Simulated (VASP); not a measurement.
# InAsH2 in VASP: a series of runs, part 2 of 2

VASP 6.6.1. Earlier steps stand in the parts before.

### 3 Single point, PBE+D3(BJ)

Input file INCAR:

```
SYSTEM = InAsH2
PREC = Accurate
ENCUT = 400
EDIFF = 1E-6
ISMEAR = 0
SIGMA = 0.05
LREAL = .FALSE.
LASPH = .TRUE.
NELM = 120
ALGO = Normal
ISIF = 2
LWAVE = .FALSE.
LCHARG = .TRUE.
LDIPOL = .TRUE.
IDIPOL = 3
DIPOL = 0.5 0.5 0.498
GGA = PE
IVDW = 12
LELF = .TRUE.
LVHAR = .TRUE.
LVACPOTAV = .TRUE.
NBANDS = 18
GGA_COMPAT = .FALSE.
NELMDL = -8
```

Input file KPOINTS:

```
regular mesh
0
G
  27 27 1
  0 0 0
```

Input file POSCAR:

```
InAsH2
1.0
    4.3582933071      0.0000000000      0.0000000000
   -2.1791466536      3.7743927211      0.0000000000
    0.0000000000      0.0000000000     22.1158975634
In As H
1 1 2
Direct
    0.3333333333      0.6666666667      0.5146108854
    0.6666666667      0.3333333333      0.4756325891
    0.3333333333      0.6666666667      0.5930529171
    0.6666666667      0.3333333333      0.4069470829
```

Potentials or basis: VASP PAW PBE potentials, release 64 (In_d, As, H).

Command:

```console
cat potpaw_PBE.64/In_d/POTCAR potpaw_PBE.64/As/POTCAR potpaw_PBE.64/H/POTCAR > POTCAR
mpirun -np 1 vasp_std > vasp.out
```

OUTCAR:

```text
SYSTEM = InAsH2
   PREC = Accurate
   ENCUT = 400
   EDIFF = 1E-6
   ISMEAR = 0
   LREAL = .FALSE.
   LASPH = .TRUE.
   NELM = 120
   ISIF = 2
   GGA = PE
   IVDW = 12
   NELMDL = -8
 IVDW          = 12

 ion  position               nearest neighbor table
   1  0.333  0.667  0.515-   3 1.73   2 2.66   2 2.66   2 2.66
   2  0.667  0.333  0.476-   4 1.52   1 2.66   1 2.66   1 2.66
   3  0.333  0.667  0.593-   1 1.73
   4  0.667  0.333  0.407-   2 1.52

  LATTYP: Found a hexagonal cell.
 ALAT       =     4.3582933071
 C/A-ratio  =     5.0744399252

  Lattice vectors:

 A1 = (   4.3582933071,   0.0000000000,   0.0000000000)
 A2 = (  -2.1791466536,   3.7743927211,   0.0000000000)
 A3 = (   0.0000000000,   0.0000000000,  22.1158975634)

Analysis of symmetry for initial positions (statically):
=====================================================================
 Subroutine PRICEL returns:
 Original cell was already a primitive cell.

 Routine SETGRP: Setting up the symmetry group for a
 hexagonal supercell.

 Subroutine GETGRP returns: Found  6 space group operations
 (whereof  6 operations were pure point group operations)
 out of a pool of 24 trial point group operations.

The static configuration has the point symmetry C_3v.

Analysis of symmetry for dynamics (positions and initial velocities):
=====================================================================
 Subroutine PRICEL returns:
 Original cell was already a primitive cell.

 Routine SETGRP: Setting up the symmetry group for a
 hexagonal supercell.

 Subroutine GETGRP returns: Found  6 space group operations
 (whereof  6 operations were pure point group operations)
 out of a pool of 24 trial point group operations.

The dynamic configuration has the point symmetry C_3v.

 Subroutine INISYM returns: Found  6 space group operations
 (whereof  6 operations are pure point group operations),
 and found     1 'primitive' translations

----------------------------------------------------------------------------------------

                                     Primitive cell

  volume of cell :     363.8045

  direct lattice vectors                    reciprocal lattice vectors
     4.358293307  0.000000000  0.000000000     0.229447614  0.132471642  0.000000000
    -2.179146654  3.774392721  0.000000000     0.000000000  0.264943283  0.000000000
     0.000000000  0.000000000 22.115897563     0.000000000  0.000000000  0.045216343

  length of vectors
     4.358293307  4.358293307 22.115897563     0.264943283  0.264943283  0.045216343

  position of ions in fractional coordinates (direct lattice)
     0.333333333  0.666666667  0.514610885
     0.666666667  0.333333333  0.475632589
     0.333333333  0.666666667  0.593052917
     0.666666667  0.333333333  0.406947083

  ion indices of the primitive-cell ions
   primitive index   ion index
                 1           1
                 2           2
                 3           3
                 4           4

----------------------------------------------------------------------------------------

 KPOINTS: regular mesh

Automatic generation of k-mesh.
[... 25 lines left out ...]
  0.074074  0.000000  0.000000      6.000000
  0.111111  0.000000  0.000000      6.000000
  0.148148  0.000000  0.000000      6.000000
  0.185185 -0.000000  0.000000      6.000000
[... 16 lines left out ...]
  0.333333  0.037037  0.000000     12.000000
  0.370370  0.037037  0.000000     12.000000
 [... further k-points ...]
   k-points           NKPTS =     75   k-points in BZ     NKDIM =     75   number of bands    NBANDS=     18
   number of dos      NEDOS =    301   number of ions     NIONS =      4
   total plane-waves  NPLWV = 112896
   dimension x,y,z NGX =    28 NGY =   28 NGZ =  144
   dimension x,y,z NGXF=    56 NGYF=   56 NGZF=  288
   ions per type =               1   1   2
   NGX,Y,Z   is equivalent  to a cutoff of  10.68, 10.68, 10.82 a.u.
   NGXF,Y,Z  is equivalent  to a cutoff of  21.36, 21.36, 21.65 a.u.
 SYSTEM =  InAsH2
   PREC   = accura    normal or accurate (medium, high low for compatibility)
   ISTART =      0    job   : 0-new  1-cont  2-samecut
   ICHARG =      2    charge: 1-file 2-atom 10-const
   ISPIN  =      1    spin polarized calculation?
   LNONCOLLINEAR =      F non collinear calculations
   LSORBIT =      F    spin-orbit coupling
   LASPH  =      T    aspherical Exc in radial PAW
   ENCUT  =  400.0 eV  29.40 Ry    5.42 a.u.   7.11  7.11 36.07*2*pi/ulx,y,z
   NELM   =    120;   NELMIN=  2; NELMDL= -8     # of ELM steps
   EDIFF  = 0.1E-05   stopping-criterion for ELM
   LREAL  =      F    real-space projection
   EDIFFG = 0.1E-04   stopping-criterion for IOM
   NSW    =      0    number of steps for IOM
   IBRION =     -1    ionic relax: 0-MD 1-quasi-New 2-CG
   NFREE  =      0    steps in history (QN), initial steepest desc. (CG)
   ISIF   =      2    stress and relaxation
   ISYM   =      2    0-nonsym 1-usesym 2-fastsym
   POTIM  = 0.5000    time-step for ionic-motion
   TEBEG  =    0.0;   TEEND  =   0.0 temperature during run
   PSTRESS=    0.0 pullay stress
   NELECT =      20.0000    total number of electrons
   NUPDOWN=      -1.0000    fix difference up-down
   EMIN   =  10.00;   EMAX   =-10.00  energy-range for DOS
   EFERMI =   0.00;   METHOD = LEGACY
   ISMEAR =     0;   SIGMA  =   0.05  broadening in eV -4-tet -1-fermi 0-gaus
   EFERMI_NEDOS =   21; number of points for ismear=-14 and -15
   IALGO  =     38    algorithm
   IMIX   =      4    mixing-type and parameters
     AMIX     =   0.40;   BMIX     =  1.00
     AMIX_MAG =   1.60;   BMIX_MAG =  1.00
  volume/ion in A,a.u.               =      90.95       613.77
  Fermi-wavevector in a.u.,A,eV,Ry     =   0.622485  1.176326  5.272086  0.387487
  Thomas-Fermi vector in A             =   1.682358
   LORBIT       =      0    0 simple, 1 ext, 2 COOP (PROOUT), +10 PAW based schemes
   GGA     = PE    functional components
   LHFCALC =     F    Hartree Fock is set to
   AEXX    =    0.0000 exact exchange contribution
   IVDW    =    12    specifies the selected vdW correction
   LEPSILON=     F    determine dielectric tensor
   LRPA    =     F    only Hartree local field effects (RPA)
 non-spin polarized calculation
 Gauss-broadening in eV      SIGMA  =   0.05
  energy-cutoff  :      400.00
  volume of cell :      363.80
 maximum number of plane-waves:      6645
   NGX = 15   NGY = 15   NGZ = 73

 dipolmoment           0.000000      0.000000     -0.000002 electrons x Angstroem

 number of electron      20.0000000 magnetization

 dipolmoment           0.000000      0.000000      0.109641 electrons x Angstroem

 Free energy of the ion-electron system (eV)
  ---------------------------------------------------
  ext. energy  EPLUGINS =         0.00000000
  ---------------------------------------------------
  free energy    TOTEN  =       -13.63865934 eV

  energy without entropy =      -13.63865934  energy(sigma->0) =      -13.63865934

 E-fermi :  -3.6129     XC(G=0):  -2.2182

 val. band max:       -3.8592415183   @ k =   0.0000   0.0000   0.0000
 cond. band min:      -2.4412825727   @ k =   0.0000   0.0000   0.0000
 fundamental gap:      1.4179589456
 Fermi energy:        -3.6128945589

 k-point     1 :       0.0000    0.0000    0.0000
  band No.  band energies     occupation
      1     -17.5180      2.00000
      2     -17.4821      2.00000
      3     -17.4821      2.00000
      4     -17.3158      2.00000
      5     -17.3158      2.00000
      6     -14.8040      2.00000
[... 481 lines left out ...]
      5     -17.3204      2.00000
      6     -14.1033      2.00000
[... 10 lines left out ...]
     17       3.3436      0.00000
     18       3.6578      0.00000

 [... further k-points ...]

------------------------ aborting loop because EDIFF is reached ----------------------------------------

 Edisp (eV)   -0.34978

 E8    (eV) :    -0.1574

  FORCE on cell =-STRESS in cart. coord.  units (eV):
  Direction    XX          YY          ZZ          XY          YZ          ZX
  --------------------------------------------------------------------------------------
  -------------------------------------------------------------------------------------
  Total      -0.09122    -0.09122     0.01509     0.00000     0.00000    -0.00000
  in kB      -0.40173    -0.40173     0.06644     0.00000     0.00000    -0.00000
  external pressure =       -0.25 kB  Pullay stress =        0.00 kB

 VOLUME and BASIS-vectors are now :
 -----------------------------------------------------------------------------
  energy-cutoff  :      400.00
  volume of cell :      363.80
      direct lattice vectors                 reciprocal lattice vectors
     4.358293307  0.000000000  0.000000000     0.229447614  0.132471642  0.000000000
    -2.179146654  3.774392721  0.000000000     0.000000000  0.264943283  0.000000000
     0.000000000  0.000000000 22.115897563     0.000000000  0.000000000  0.045216343

 POSITION                                       TOTAL-FORCE (eV/Angst)
 -----------------------------------------------------------------------------------
     -0.00000      2.51626     11.38108        -0.000000      0.000000      0.027013
      2.17915      1.25813     10.51904         0.000000     -0.000000      0.079238
     -0.00000      2.51626     13.11590         0.000000     -0.000000     -0.013100
      2.17915      1.25813      9.00000         0.000000     -0.000000     -0.093151
 -----------------------------------------------------------------------------------
    total drift:                               -0.000001      0.000001      0.000745

  FREE ENERGIE OF THE ION-ELECTRON SYSTEM (eV)
  ---------------------------------------------------
  free  energy   TOTEN  =       -13.9884350732 eV

  energy  without entropy=      -13.9884350732  energy(sigma->0) =      -13.98843507

 vacuum level on the upper side and lower side of the slab         2.126         0.918
```

Wall time 15 min (1 thread of Intel Xeon 8259CL, shared host); peak memory 0.6 GiB.

Results:

```yaml
Free_energy: -13.9884 eV
Largest_force: 0.093 eV/Å
Band_gap_on_the_k_mesh: 1.42 eV
Dispersion_energy_per_atom: -0.087 eV
```

Forces on the atoms (eV/Å):
```
In   0.000  0.000  0.027
As   0.000  0.000  0.079
H    0.000  0.000 -0.013
H    0.000  0.000 -0.093
```

Levels at points of the mesh, in eV from the valence-band top:
```csv
k point,band 6,band 7,band 8,band 9,band 10,band 11,band 12,band 13,band 14,band 15
"(0.00, 0.00, 0.00)",-10.94,-5.19,-1.95,0.00,0.00,1.42,3.85,4.89,4.99,4.99
```

Caveat: spin-orbit coupling is left out, which moves the levels of the heavy elements.
